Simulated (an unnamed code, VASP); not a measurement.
## Two plane-wave programs on HfSiO4

File INCAR:

```
SYSTEM = HfSiO4
PREC = Accurate
ENCUT = 600
EDIFF = 1E-6
ISMEAR = 0
SIGMA = 0.02
LREAL = .FALSE.
LASPH = .TRUE.
NELM = 120
ALGO = Normal
ISIF = 2
LWAVE = .FALSE.
LCHARG = .FALSE.
GGA = PE
NBANDS = 50
GGA_COMPAT = .FALSE.
```

KPOINTS

```
regular mesh
0
G
  6 6 6
  0 0 0
```

The input POSCAR:

```
HfSiO4
1.0
   -3.3226802542      3.3226802542      3.0071125590
    3.3226802542     -3.3226802542      3.0071125590
    3.3226802542      3.3226802542     -3.0071125590
Hf Si O
2 2 8
Direct
    0.7500000000      0.2500000000      0.5000000000
    0.0000000000      0.0000000000      0.0000000000
    0.2500000000      0.7500000000      0.5000000000
    0.5000000000      0.5000000000      0.0000000000
    0.1347311457      0.3189253279      0.8158058178
    0.0689253279      0.7531195101      0.6841941822
    0.5031195101      0.3189253279      0.1841941822
    0.0689253279      0.3847311457      0.3158058178
    0.6152688543      0.9310746721      0.6841941822
    0.6810746721      0.8652688543      0.1841941822
    0.2468804899      0.9310746721      0.3158058178
    0.6810746721      0.4968804899      0.8158058178
```

Input for the unnamed code:

```yaml
crystal:
  lattice:
    - [-3.3226802542, 3.3226802542, 3.007112559]
    - [3.3226802542, -3.3226802542, 3.007112559]
    - [3.3226802542, 3.3226802542, -3.007112559]
  atoms:
    - { symbol: Hf, position: [0.75, 0.25, 0.5] }
    - { symbol: Hf, position: [0.0, 0.0, 0.0] }
    - { symbol: Si, position: [0.25, 0.75, 0.5] }
    - { symbol: Si, position: [0.5, 0.5, 0.0] }
    - { symbol: O, position: [0.1347311457, 0.3189253279, 0.8158058178] }
    - { symbol: O, position: [0.0689253279, 0.7531195101, 0.6841941822] }
    - { symbol: O, position: [0.5031195101, 0.3189253279, 0.1841941822] }
    - { symbol: O, position: [0.0689253279, 0.3847311457, 0.3158058178] }
    - { symbol: O, position: [0.6152688543, 0.9310746721, 0.6841941822] }
    - { symbol: O, position: [0.6810746721, 0.8652688543, 0.1841941822] }
    - { symbol: O, position: [0.2468804899, 0.9310746721, 0.3158058178] }
    - { symbol: O, position: [0.6810746721, 0.4968804899, 0.8158058178] }
basis:
  ecutwfc: 420
kpoints:
  mp_grid: { grid: [6, 6, 6] }
  band_path:
    path:
      - [[0.0, 0.0, 0.0], [0.0, 0.0, 0.5], [-0.5, 0.5, 0.5], [0.0, 0.0, 0.0], [0.45476809, 0.45476809, -0.45476809]]
      - [[-0.45476809, 0.54523191, 0.45476809], [-0.5, 0.5, 0.5]]
      - [[0.0, 0.0, 0.5], [0.25, 0.25, 0.25], [0.0, 0.5, 0.0], [0.0, 0.0, 0.0]]
    npoints: 6
hamiltonian:
  xc: pbe
  pseudopotentials: { kind: paw }
scf:
  occupations: { method: gaussian, width: 0.02 }
  n_extra_bands: 12
output:
  forces: true
  stress: true
  eigenvalues: true
  dos: { projected: false, de: 0.02, nscf_kmesh: { grid: [9, 9, 9] } }
  write_density: true
  write_potential: true
  elf: true
  volumetric_format: npy
```

Alike in both runs: task single point; functional PBE; k mesh 6 × 6 × 6; occupations gaussian, width 0.02 eV; no spin polarisation.

```csv
,VASP,unnamed code
version,VASP 6.6.1,unnamed code
potentials or method,"VASP PAW PBE potentials, release 64 (Hf_pv, Si, O)","scalar-relativistic, plane waves, PAW"
plane-wave cutoff (eV),600,420
valence electrons in the cell,76,108
```

|  | VASP | unnamed code | unnamed code less VASP |
| --- | --- | --- | --- |
| gap on the k mesh at the Fermi level (eV) | 5.27 | 5.33 | +0.055 |
| least direct gap on the mesh (eV) | 5.60 | 5.65 | +0.052 |
| pressure (GPa) | -1.9 | 0.0 | +1.86 |
| traceless stress, the component that is largest in VASP (GPa) | 0.21 | -0.01 | -0.217 |
| rms of the force components (eV/Å) | 0.085 | 0.000 | -0.0851 |

Atom by atom the forces differ by 0.085 eV/Å (rms over components). VASP's potentials hold 76 valence electrons a cell and the unnamed code's 108, so a difference there can come from the potentials and not from the codes.

Spin-orbit coupling is off throughout.

Time and hardware:

|  | unnamed code | VASP |
| --- | --- | --- |
| wall time | 32 s | not given |
| run on | 1 thread | 1 core |
| processor | Intel Xeon Platinum 8559C (Emerald Rapids) | virtual AMD Turin |
| launch command | `dft run input.yaml --threads 1 --pin off --max-ram 3072MiB --backend cpu --events-out ev --progress --plain --runs-dir out` | `mpirun -np 1 vasp_std > vasp.out` |

Each run was timed once on a host shared with other jobs, which can slow it. A run may also have computed things that aren't shown. The unnamed code was a development build. These times show the scale of the cost.
